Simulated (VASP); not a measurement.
# FePt (P4/mmm) in VASP: notebook

The runs below take FePt through single point, with LDA, PBE.

All numbers are computed with VASP 6.6.1; they aren't measurements. Logs are shortened: lines on timing, memory, paths and dates and some standing lists are left out, and cuts for length are marked.

### Step 1. The cell of the first run

The structure is tetragonal, space group P4/mmm (No. 123). The conventional cell has a = 2.724 Å, b = 2.724 Å, c = 3.720 Å, α = 90.00°, β = 90.00°, γ = 90.00°. Pt (site symmetry 4/mmm) has 8 Fe at 2.68 Å and 4 Pt at 2.72 Å within 3.5 Å. Within 3.5 Å of Fe (site symmetry 4/mmm) lie 8 Pt at 2.68 Å and 4 Fe at 2.72 Å.

### Step 2. Single point, LDA, non-collinear spin, typed start, spin-orbit coupling

Contents of INCAR:

```
SYSTEM = FePt
PREC = Accurate
ENCUT = 690
EDIFF = 1E-6
ISMEAR = -1
SIGMA = 0.05
LREAL = .FALSE.
LASPH = .TRUE.
NELM = 200
ALGO = Normal
ISIF = 2
LWAVE = .FALSE.
LCHARG = .FALSE.
MAGMOM = 0 0 0 2.121 2.121 0
LORBIT = 11
LSORBIT = .TRUE.
GGA_COMPAT = .FALSE.
LORBMOM = .TRUE.
LMAXMIX = 4
NBANDS = 46
```

Contents of KPOINTS:

```
Automatic mesh
0
G
  7 7 5
  0 0 0
```

Contents of POSCAR:

```
FePt
1.0
    2.7235000000      0.0000000000      0.0000000000
    0.0000000000      2.7235000000      0.0000000000
    0.0000000000      0.0000000000      3.7200000000
Pt Fe
1 1
Direct
    0.5000000000      0.5000000000      0.5000000000
    0.0000000000      0.0000000000      0.0000000000
```

Potentials or basis: VASP PAW LDA potentials, release 64 (Pt_sv_GW, Fe_sv).

Launch:

```console
cat potpaw_LDA.64/Pt_sv_GW/POTCAR potpaw_LDA.64/Fe_sv/POTCAR > POTCAR
mpirun -np 1 vasp_ncl > vasp.out
```

OUTCAR:

```text
SYSTEM = FePt
   PREC = Accurate
   ENCUT = 690
   EDIFF = 1E-6
   ISMEAR = -1
   LREAL = .FALSE.
   LASPH = .TRUE.
   NELM = 200
   ISIF = 2
   LORBIT = 11
   LSORBIT = .TRUE.

 ion  position               nearest neighbor table
   1  0.500  0.500  0.500-   2 2.68   2 2.68   2 2.68   2 2.68   2 2.68   2 2.68   2 2.68   2 2.68

   2  0.000  0.000  0.000-   1 2.68   1 2.68   1 2.68   1 2.68   1 2.68   1 2.68   1 2.68   1 2.68

  LATTYP: Found a simple tetragonal cell.
 ALAT       =     2.7235000000
 C/A-ratio  =     1.3658894804

  Lattice vectors:

 A1 = (   2.7235000000,   0.0000000000,   0.0000000000)
 A2 = (   0.0000000000,   2.7235000000,   0.0000000000)
 A3 = (   0.0000000000,   0.0000000000,   3.7200000000)

Analysis of symmetry for initial positions (statically):
=====================================================================
 Subroutine PRICEL returns:
 Original cell was already a primitive cell.

 Routine SETGRP: Setting up the symmetry group for a
 simple tetragonal supercell.

 Subroutine GETGRP returns: Found 16 space group operations
 (whereof 16 operations were pure point group operations)
 out of a pool of 16 trial point group operations.

The static configuration has the point symmetry D_4h.

Analysis of symmetry for dynamics (positions and initial velocities):
=====================================================================
 Subroutine PRICEL returns:
 Original cell was already a primitive cell.

 Routine SETGRP: Setting up the symmetry group for a
 simple tetragonal supercell.

 Subroutine GETGRP returns: Found 16 space group operations
 (whereof 16 operations were pure point group operations)
 out of a pool of 16 trial point group operations.

The dynamic configuration has the point symmetry D_4h.

Analysis of structural, dynamic, and magnetic symmetry:
=====================================================================
 Subroutine PRICEL returns:
 Original cell was already a primitive cell.

 Routine SETGRP: Setting up the symmetry group for a
 simple tetragonal supercell.

 Subroutine GETGRP returns: Found  4 space group operations
 (whereof  4 operations were pure point group operations)
 out of a pool of 16 trial point group operations.

The overall configuration has the point symmetry C_2h.

 Subroutine INISYM returns: Found  4 space group operations
 (whereof  4 operations are pure point group operations),
 and found     1 'primitive' translations

----------------------------------------------------------------------------------------

                                     Primitive cell

  volume of cell :      27.5929

  direct lattice vectors                    reciprocal lattice vectors
     2.723500000  0.000000000  0.000000000     0.367174592  0.000000000  0.000000000
     0.000000000  2.723500000  0.000000000     0.000000000  0.367174592  0.000000000
     0.000000000  0.000000000  3.720000000     0.000000000  0.000000000  0.268817204

  length of vectors
     2.723500000  2.723500000  3.720000000     0.367174592  0.367174592  0.268817204

  position of ions in fractional coordinates (direct lattice)
     0.500000000  0.500000000  0.500000000
     0.000000000  0.000000000  0.000000000

  ion indices of the primitive-cell ions
   primitive index   ion index
                 1           1
                 2           2

----------------------------------------------------------------------------------------

 KPOINTS: Automatic mesh

Automatic generation of k-mesh.
 Grid dimensions read from file:
 generate k-points for:    7    7    5

 Generating k-lattice:

  Cartesian coordinates                     Fractional coordinates (reciprocal lattice)
     0.052453513  0.000000000  0.000000000     0.142857143  0.000000000  0.000000000
     0.000000000  0.052453513  0.000000000     0.000000000  0.142857143  0.000000000
     0.000000000  0.000000000  0.053763441     0.000000000  0.000000000  0.200000000

  Length of vectors
     0.052453513  0.052453513  0.053763441
[... 40 lines left out ...]
   dimension x,y,z NGXF=    48 NGYF=   48 NGZF=   64
   ions per type =               1   1
   NGX,Y,Z   is equivalent  to a cutoff of  14.65, 14.65, 14.30 a.u.
   NGXF,Y,Z  is equivalent  to a cutoff of  29.30, 29.30, 28.60 a.u.
 SYSTEM =  FePt
   PREC   = accura    normal or accurate (medium, high low for compatibility)
   ISTART =      0    job   : 0-new  1-cont  2-samecut
   ICHARG =      2    charge: 1-file 2-atom 10-const
   ISPIN  =      1    spin polarized calculation?
   LNONCOLLINEAR =      T non collinear calculations
   LSORBIT =      T    spin-orbit coupling
   LASPH  =      T    aspherical Exc in radial PAW
   ENCUT  =  690.0 eV  50.71 Ry    7.12 a.u.   5.83  5.83  7.97*2*pi/ulx,y,z
   NELM   =    200;   NELMIN=  2; NELMDL= -5     # of ELM steps
   EDIFF  = 0.1E-05   stopping-criterion for ELM
   LREAL  =      F    real-space projection
[... 7 lines left out ...]
   TEBEG  =    0.0;   TEEND  =   0.0 temperature during run
   PSTRESS=    0.0 pullay stress
   NELECT =      34.0000    total number of electrons
   NUPDOWN=      -1.0000    fix difference up-down
   EMIN   =  10.00;   EMAX   =-10.00  energy-range for DOS
   EFERMI =   0.00;   METHOD = LEGACY
   ISMEAR =    -1;   SIGMA  =   0.05  broadening in eV -4-tet -1-fermi 0-gaus
   EFERMI_NEDOS =   21; number of points for ismear=-14 and -15
   IALGO  =     38    algorithm
   IMIX   =      4    mixing-type and parameters
     AMIX     =   0.40;   BMIX     =  1.00
     AMIX_MAG =   1.60;   BMIX_MAG =  1.00
  volume/ion in A,a.u.               =      13.80        93.10
  Fermi-wavevector in a.u.,A,eV,Ry     =   1.755100  3.316658 41.911067  3.080377
  Thomas-Fermi vector in A             =   2.824912
   LORBIT       =     11    0 simple, 1 ext, 2 COOP (PROOUT), +10 PAW based schemes
   GGA     = CA    functional components
   LHFCALC =     F    Hartree Fock is set to
   AEXX    =    0.0000 exact exchange contribution
   IVDW    =     0    specifies the selected vdW correction
   LEPSILON=     F    determine dielectric tensor
   LRPA    =     F    only Hartree local field effects (RPA)
  energy-cutoff  :      690.00
  volume of cell :       27.59
 maximum number of plane-waves:      2314
   NGX = 11   NGY = 11   NGZ = 15

 number of electron      33.9999980 magnetization       2.1922333      2.1922333      0.0000000

 number of electron      33.9999980 magnetization       2.1924110      2.1924110     -0.0000000

 Free energy of the ion-electron system (eV)
  ---------------------------------------------------
  ext. energy  EPLUGINS =         0.00000000
  ---------------------------------------------------
  free energy    TOTEN  =       -19.09362072 eV

  energy without entropy =      -19.07959184  energy(sigma->0) =      -19.08660628

 E-fermi :  10.6394     XC(G=0): -13.9767

 val. band max:       10.6289459857   @ k =   0.2857  -0.2857   0.2000
 cond. band min:      10.6468654323   @ k =   0.4286   0.0000   0.0000
 fundamental gap:      0.0179194466
 Fermi energy:        10.6393516215

 k-point     1 :       0.0000    0.0000    0.0000
  band No.  band energies     occupation
      1     -87.9220      1.00000
      2     -87.7181      1.00000
      3     -76.8684      1.00000
      4     -73.8975      1.00000
      5     -51.4533      1.00000
      6     -51.3758      1.00000
[... 1165 lines left out ...]
     45      23.6356      0.00000
     46      24.2442      0.00000

 [... further k-points ...]
[... 5 lines left out ...]
  --------------------------------------------------------------------------------------
  -------------------------------------------------------------------------------------
  Total       -2.4239062     -2.4239062     -1.9635590     -0.0093802     -0.0000010      0.0000011
  in kB     -140.7436132   -140.7436132   -114.0136492     -0.5446621     -0.0000586      0.0000667
  external PRESSURE =    -131.8336252 kB  Pullay stress =       0.0000000 kB

 VOLUME and BASIS-vectors are now :
 -----------------------------------------------------------------------------
  energy-cutoff  :      690.00
  volume of cell :       27.59
      direct lattice vectors                 reciprocal lattice vectors
     2.723500000  0.000000000  0.000000000     0.367174592  0.000000000  0.000000000
     0.000000000  2.723500000  0.000000000     0.000000000  0.367174592  0.000000000
     0.000000000  0.000000000  3.720000000     0.000000000  0.000000000  0.268817204

 POSITION                                       TOTAL-FORCE (eV/Angst)
 -----------------------------------------------------------------------------------
      1.36175      1.36175      1.86000         0.000000      0.000000      0.000000
      0.00000      0.00000      0.00000         0.000000      0.000000      0.000000
 -----------------------------------------------------------------------------------
    total drift:                                0.000000     -0.000000     -0.000000

  FREE ENERGIE OF THE ION-ELECTRON SYSTEM (eV)
  ---------------------------------------------------
  free  energy   TOTEN  =       -19.0936207175 eV

  energy  without entropy=      -19.0795918409  energy(sigma->0) =      -19.08660628

 orbital moment (x)

 # of ion     p       d       f       tot
 ------------------------------------------------
  1         0.001   0.040  -0.000   0.041
  2        -0.000   0.033   0.000   0.032
 ------------------------------------------------
            0.001   0.073  -0.000   0.074

 orbital moment (y)

 # of ion     p       d       f       tot
 ------------------------------------------------
  1         0.001   0.040  -0.000   0.041
  2        -0.000   0.033   0.000   0.032
 ------------------------------------------------
            0.001   0.073  -0.000   0.074

 orbital moment (z)

 # of ion     p       d       f       tot
 ------------------------------------------------
  1         0.000   0.000  -0.000   0.000
  2         0.000   0.000   0.000   0.000
 ------------------------------------------------
            0.000   0.000  -0.000   0.000

 Spin-Orbit-Coupling matrix elements

 Ion:    1  E_soc:     -4.4237075
 l=   1
     0.0000000    -0.6468141    -0.6481130
    -0.6468141     0.0000000    -0.6468141
    -0.6481130    -0.6468141     0.0000000
 l=   2
     0.0000000    -0.0164775     0.0000000    -0.0164775    -0.0748707
    -0.0164775     0.0000000    -0.0554263    -0.0166091    -0.0174082
     0.0000000    -0.0554263     0.0000000    -0.0554263     0.0000000
    -0.0164775    -0.0166091    -0.0554263     0.0000000    -0.0174082
    -0.0748707    -0.0174082     0.0000000    -0.0174082     0.0000000
 l=   3
     0.0000000    -0.0000005     0.0000000     0.0000000     0.0000000     0.0000000    -0.0000033
    -0.0000005     0.0000000     0.0000005     0.0000000     0.0000005    -0.0000015    -0.0000005
     0.0000000     0.0000005     0.0000000    -0.0000011     0.0000001    -0.0000009     0.0000000
     0.0000000     0.0000000    -0.0000011     0.0000000    -0.0000011     0.0000000     0.0000000
     0.0000000     0.0000005     0.0000001    -0.0000011     0.0000000    -0.0000009     0.0000000
     0.0000000    -0.0000015    -0.0000009     0.0000000    -0.0000009     0.0000000     0.0000000
    -0.0000033    -0.0000005     0.0000000     0.0000000     0.0000000     0.0000000     0.0000000

 Ion:    2  E_soc:     -0.0648258
 l=   1
     0.0000000    -0.0094309    -0.0093102
    -0.0094309     0.0000000    -0.0094309
    -0.0093102    -0.0094309     0.0000000
 l=   2
     0.0000000    -0.0002216     0.0000000    -0.0002216    -0.0013096
    -0.0002216     0.0000000    -0.0009917    -0.0000327    -0.0002360
     0.0000000    -0.0009917     0.0000000    -0.0009917     0.0000000
    -0.0002216    -0.0000327    -0.0009917     0.0000000    -0.0002360
    -0.0013096    -0.0002360     0.0000000    -0.0002360     0.0000000
 l=   3
     0.0000000     0.0000000     0.0000000     0.0000000     0.0000000     0.0000000     0.0000000
     0.0000000     0.0000000     0.0000000     0.0000000     0.0000000     0.0000000     0.0000000
     0.0000000     0.0000000     0.0000000     0.0000000     0.0000000     0.0000000     0.0000000
     0.0000000     0.0000000     0.0000000     0.0000000     0.0000000     0.0000000     0.0000000
     0.0000000     0.0000000     0.0000000     0.0000000     0.0000000     0.0000000     0.0000000
     0.0000000     0.0000000     0.0000000     0.0000000     0.0000000     0.0000000     0.0000000
     0.0000000     0.0000000     0.0000000     0.0000000     0.0000000     0.0000000     0.0000000

 total charge

# of ion       s       p       d       f       tot
--------------------------------------------------
    1        4.453   6.119   7.815   0.018  18.405
    2        2.155   6.015   5.518   0.000  13.687
--------------------------------------------------
tot          6.607  12.134  13.333   0.018  32.093

 magnetization (x)

# of ion       s       p       d       f       tot
--------------------------------------------------
    1       -0.054  -0.008   0.281   0.001   0.221
    2        0.003   0.003   1.881   0.000   1.887
--------------------------------------------------
tot         -0.051  -0.005   2.163   0.001   2.108

 magnetization (y)

# of ion       s       p       d       f       tot
--------------------------------------------------
    1       -0.054  -0.008   0.281   0.001   0.221
    2        0.003   0.003   1.881   0.000   1.887
--------------------------------------------------
tot         -0.051  -0.005   2.163   0.001   2.108

 magnetization (z)

# of ion       s       p       d       f       tot
--------------------------------------------------
    1        0.000   0.000   0.000   0.000   0.000
    2        0.000   0.000   0.000   0.000   0.000
--------------------------------------------------
tot          0.000   0.000   0.000   0.000   0.000
```

It took 4.5 min on 1 thread of Intel Xeon Platinum 8259CL at 2.50GHz (Skylake/Cascade Lake), shared host; peak memory 0.33 GiB.

Results:

```
Free energy                                           : -19.0936 eV
Pressure                                              : -13.2 GPa
Net moment                                            : 3.10 μB per cell
Valence electrons inside the program's atomic spheres : Pt 18.41; Fe 13.69
```

Stress tensor (GPa, compression positive):
```
-14.07  -0.05   0.00
 -0.05 -14.07   0.00
  0.00   0.00 -11.40
```

Moments on the atoms (μB; x, y, z):
```
Pt  0.22 0.22 0.00
Fe  1.89 1.89 0.00
```

Caveat: the cell stands under tension.

### Step 3. Single point, LDA, collinear spin, ferromagnetic start

This run uses another cell than the first one, of 13.24 Å³/atom.

Contents of INCAR:

```
PREC = Accurate ; ENCUT = 690
EDIFF = 1E-6 ; ISMEAR = -1
SIGMA = 0.05 ; LREAL = False
LASPH = True ; NELM = 200
ALGO = Normal ; ISIF = 2
LWAVE = False ; LCHARG = False
ISPIN = 2 ; MAGMOM = 0 3
LORBIT = 11 ; LMAXMIX = 4
GGA = CA ; NBANDS = 28
GGA_COMPAT = False
```

Contents of KPOINTS:

```
Automatic mesh
0
Gamma
  10 10 7
```

Contents of POSCAR:

```
FePt
1.0
    2.6866914338      0.0000000000      0.0000000000
    0.0000000000      2.6866914338      0.0000000000
    0.0000000000      0.0000000000      3.6697235666
Pt Fe
1 1
Direct
    0.5000000000      0.5000000000      0.5000000000
    0.0000000000      0.0000000000      0.0000000000
```

Potentials or basis: VASP PAW LDA potentials, release 64 (Pt_sv_GW, Fe_sv).

Launch:

```console
cat potpaw_LDA.64/Pt_sv_GW/POTCAR potpaw_LDA.64/Fe_sv/POTCAR > POTCAR
mpirun -np 1 vasp_std > vasp.out
```

It took 56 s on 1 thread of Intel Xeon 6975P-C (Granite Rapids), shared host; peak memory 0.26 GiB.

Results (log left out):

- Free energy: -16.9089 eV
- Pressure: -4.4 GPa
- Net moment: 3.16 μB per cell
- Site moments: Pt +0.37; Fe +2.67 μB
- Valence electrons inside the program's atomic spheres: Pt 18.49; Fe 13.71

Stress tensor (GPa, compression positive):
```
-4.69  0.00  0.00
 0.00 -4.69  0.00
 0.00  0.00 -3.71
```

Levels at points of the mesh, in eV from the Fermi level:
Spin up:
```
           k point  band 17  band 18  band 19  band 20  band 21  band 22
(0.00, 0.00, 0.00)    -0.35    -0.11    -0.11     2.32    10.36    11.89
(0.50, 0.00, 0.00)    -1.82    -1.66     0.52     2.23    10.80    10.99
(0.50, 0.50, 0.00)    -0.14     0.68     1.62     1.62     8.11    10.64
```
Spin down:
| k point | band 13 | band 14 | band 15 | band 16 | band 17 | band 18 | band 19 | band 20 |
| --- | --- | --- | --- | --- | --- | --- | --- | --- |
| (0.00, 0.00, 0.00) | -2.50 | -0.84 | -0.80 | 0.47 | 1.58 | 1.74 | 1.74 | 2.63 |
| (0.50, 0.00, 0.00) | -2.57 | -1.42 | -1.30 | -1.07 | 0.32 | 0.66 | 2.53 | 2.70 |
| (0.50, 0.50, 0.00) | 0.98 | 1.21 | 1.58 | 1.83 | 1.83 | 1.86 | 1.90 | 1.90 |

Caveat: the cell stands under tension; spin-orbit coupling is left out, which moves the levels of the heavy elements.

(Continued in part 2 of 2.)
